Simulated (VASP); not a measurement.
# BP (Imm2) in VASP: a series of runs, part 2 of 2

VASP 6.6.1. Earlier steps stand in the parts before.

## (4) Single point, r2SCAN (strain +0.0175 x Voigt [0, 0, 0, 0, 1, 0])

Contents of POSCAR:

```
BP
1.0
    0.0198537500      2.2690000000      2.2690000000
    2.2888537500      0.0000000000      2.2888537500
    2.2690000000      2.2690000000      0.0198537500
B P
1 1
Direct
    0.0000000000      0.0000000000      0.0000000000
    0.7500000000      0.7500000000      0.7500000000
```

Contents of INCAR.step1:

```
SYSTEM = BP
PREC     = Accurate       ! precision mode
ENCUT    = 520            ! plane-wave cutoff, eV
ISMEAR   = 0              ! smearing method
SIGMA    = 0.05           ! smearing width, eV
LREAL    = .False.        ! projectors in reciprocal space
LASPH    = .True.         ! aspherical terms in the spheres
NELM     = 80             ! most SCF steps
NBANDS   = 11             ! bands
GGA      = PE             ! functional
ALGO     = Normal         ! electronic algorithm
EDIFF    = 1E-4           ! SCF threshold, eV
LWAVE    = .True.         ! write WAVECAR
LCHARG   = .False.        ! write CHGCAR
```

Contents of INCAR.step2:

```
SYSTEM = BP
PREC     = Accurate       ! precision mode
ENCUT    = 520            ! plane-wave cutoff, eV
EDIFF    = 1E-6           ! SCF threshold, eV
ISMEAR   = 0              ! smearing method
SIGMA    = 0.05           ! smearing width, eV
LREAL    = .False.        ! projectors in reciprocal space
LASPH    = .True.         ! aspherical terms in the spheres
NELM     = 80             ! most SCF steps
ALGO     = Normal         ! electronic algorithm
ISIF     = 2              ! what is computed and relaxed
LWAVE    = .False.        ! write WAVECAR
LCHARG   = .False.        ! write CHGCAR
METAGGA  = R2SCAN         ! meta-GGA
LMIXTAU  = .True.       
NBANDS   = 11             ! bands
ISTART   = 1
```

Contents of KPOINTS:

```
Automatic mesh
0
Gamma
  10 10 10
  0 0 0
```

Potentials or basis: VASP PAW PBE potentials, release 64 (B, P).

On the command line:

```console
$ cat potpaw_PBE.64/B/POTCAR potpaw_PBE.64/P/POTCAR > POTCAR
$ cp INCAR.step1 INCAR
$ mpirun -np 1 vasp_std > vasp.out
$ cp INCAR.step2 INCAR
$ mpirun -np 1 vasp_std > vasp.out
```

OUTCAR:

```text
SYSTEM = BP
   PREC = Accurate
   ENCUT = 520
   EDIFF = 1E-6
   ISMEAR = 0
   LREAL = .False.
   LASPH = .True.
   NELM = 80
   ISIF = 2
   METAGGA = R2SCAN
   ISTART = 1

 ion  position               nearest neighbor table
   1  0.000  0.000  0.000-   2 1.95   2 1.95   2 1.98   2 1.98
   2  0.750  0.750  0.750-   1 1.95   1 1.95   1 1.98   1 1.98

  LATTYP: Found a body centered orthorhombic cell.
 ALAT       =     3.1807731305
 B/A-ratio  =     1.0176544767
 C/A-ratio  =     1.4266971625

  Lattice vectors:

 A1 = (   0.0198537500,  -2.2690000000,   2.2690000000)
 A2 = (  -0.0198537500,  -2.2690000000,  -2.2690000000)
 A3 = (   2.2690000000,   2.2690000000,   0.0198537500)

Analysis of symmetry for initial positions (statically):
=====================================================================
 Subroutine PRICEL returns:
 Original cell was already a primitive cell.

 Routine SETGRP: Setting up the symmetry group for a
 body centered orthorhombic supercell.

 Subroutine GETGRP returns: Found  4 space group operations
 (whereof  4 operations were pure point group operations)
 out of a pool of  8 trial point group operations.

The static configuration has the point symmetry C_2v.

Analysis of symmetry for dynamics (positions and initial velocities):
=====================================================================
 Subroutine PRICEL returns:
 Original cell was already a primitive cell.

 Routine SETGRP: Setting up the symmetry group for a
 body centered orthorhombic supercell.

 Subroutine GETGRP returns: Found  4 space group operations
 (whereof  4 operations were pure point group operations)
 out of a pool of  8 trial point group operations.

The dynamic configuration has the point symmetry C_2v.

 Subroutine INISYM returns: Found  4 space group operations
 (whereof  4 operations are pure point group operations),
 and found     1 'primitive' translations

----------------------------------------------------------------------------------------

                                     Primitive cell
[... 114 lines left out ...]
  Thomas-Fermi vector in A             =   2.282038
   LORBIT       =      0    0 simple, 1 ext, 2 COOP (PROOUT), +10 PAW based schemes
   METAGGA = R2SCAN    functional components
   LHFCALC =     F    Hartree Fock is set to
   AEXX    =    0.0000 exact exchange contribution
   IVDW    =     0    specifies the selected vdW correction
   LEPSILON=     F    determine dielectric tensor
   LRPA    =     F    only Hartree local field effects (RPA)
 non-spin polarized calculation
 Gauss-broadening in eV      SIGMA  =   0.05
  energy-cutoff  :      520.00
  volume of cell :       23.36
 maximum number of plane-waves:       640
   NGX = 11   NGY = 13   NGZ = 11

 number of electron       8.0000000 magnetization

 Free energy of the ion-electron system (eV)
  ---------------------------------------------------
  ext. energy  EPLUGINS =         0.00000000
  ---------------------------------------------------
  free energy    TOTEN  =       -17.30650172 eV

  energy without entropy =      -17.30650172  energy(sigma->0) =      -17.30650172

 E-fermi :   7.7032     XC(G=0): -11.5012

 val. band max:        7.4148350833   @ k =   0.0000   0.0000   0.0000
 cond. band min:       8.8164514010   @ k =   0.4000   0.0000   0.4000
 fundamental gap:      1.4016163178
 Fermi energy:         7.7032147200

 k-point     1 :       0.0000    0.0000    0.0000
  band No.  band energies     occupation
      1      -8.8711      2.00000
      2       7.3672      2.00000
      3       7.3859      2.00000
      4       7.4148      2.00000
      5      10.8452      0.00000
      6      11.0148      0.00000
      7      11.2183      0.00000
      8      15.4187      0.00000
      9      19.8005      0.00000
     10      20.0374      0.00000
     11      20.0422      0.00000
[... 309 lines left out ...]
 k-point    24 :      -0.3000    0.2000   -0.0000
  band No.  band energies     occupation
      1      -5.8430      2.00000
      2       0.0660      2.00000
      3       2.4431      2.00000
      4       5.3389      2.00000
      5      11.5998      0.00000
      6      13.9174      0.00000
      7      14.7112      0.00000
      8      17.5190      0.00000
      9      18.3677      0.00000
     10      20.8791      0.00000
     11      25.2970      0.00000

 [... further k-points ...]
[... 5 lines left out ...]
  --------------------------------------------------------------------------------------
  -------------------------------------------------------------------------------------
  Total       -0.0851416     -0.0941005     -0.0851416      0.0000000      0.0000000     -0.5453263
  in kB       -5.8391870     -6.4536030     -5.8391870      0.0000000      0.0000000    -37.3995878
  external PRESSURE =      -6.0439924 kB  Pullay stress =       0.0000000 kB

 VOLUME and BASIS-vectors are now :
 -----------------------------------------------------------------------------
  energy-cutoff  :      520.00
  volume of cell :       23.36
      direct lattice vectors                 reciprocal lattice vectors
     0.019853750  2.269000000  2.269000000    -0.222306575  0.220361393  0.222306575
     2.288853750  0.000000000  2.288853750     0.218449956 -0.220361393  0.218449956
     2.269000000  2.269000000  0.019853750     0.222306575  0.220361393 -0.222306575

 POSITION                                       TOTAL-FORCE (eV/Angst)
 -----------------------------------------------------------------------------------
      0.00000      0.00000      0.00000        -0.000000     -0.118357     -0.000000
      3.43328      3.40350      3.43328         0.000000      0.118357      0.000000
 -----------------------------------------------------------------------------------
    total drift:                               -0.000000      0.000028     -0.000000

  FREE ENERGIE OF THE ION-ELECTRON SYSTEM (eV)
  ---------------------------------------------------
  free  energy   TOTEN  =       -17.3065017211 eV

  energy  without entropy=      -17.3065017211  energy(sigma->0) =      -17.30650172
```

It took 2.2 min on 1 thread of Intel Xeon Platinum 8175M at 2.50GHz (Skylake/Cascade Lake), shared host; peak memory 0.17 GiB.

Results:

- Free energy: -17.3065 eV
- Pressure: -0.6 GPa
- Largest force: 0.118 eV/Å
- Band gap on the k mesh: 1.40 eV (least direct gap 3.43 eV)

Forces on the atoms (eV/Å):
```
B    0.000 -0.118  0.000
P    0.000  0.118  0.000
```

Stress tensor (GPa, compression positive):
```
-0.58  0.00 -3.74
 0.00 -0.65  0.00
-3.74  0.00 -0.58
```

Caveat: the cell differs from its parent crystal (strain +0.0175 x Voigt [0, 0, 0, 0, 1, 0]); the PAW data sets were made with another functional, which shifts forces and pressure a little.

## (5) Overview

```csv
cell,gap on the mesh (eV),pressure (GPa),largest force (eV/Å)
"a = 3.209, b = 3.193 Å, angles 60.2, 60.3, 60.2°, 2 atoms",1.43,-0.6,0.07
"a = 3.209, b = 3.217 Å, angles 59.9, 59.8, 59.9°, 2 atoms",1.44,-0.7,0.03
"a = 3.209, b = 3.237 Å, angles 59.7, 59.4, 59.7°, 2 atoms",1.40,-0.6,0.12
```

Alike in all rows: task single point; level r2SCAN; potentials or basis VASP PAW PBE potentials, release 64 (B, P); no spin polarisation; k mesh 10 × 10 × 10; cutoff (eV) 520; smearing gaussian 0.05 eV.

Caveats: the PAW data sets were made with another functional, which shifts forces and pressure a little.

Absolute energies hang on the potentials; compare differences alone.
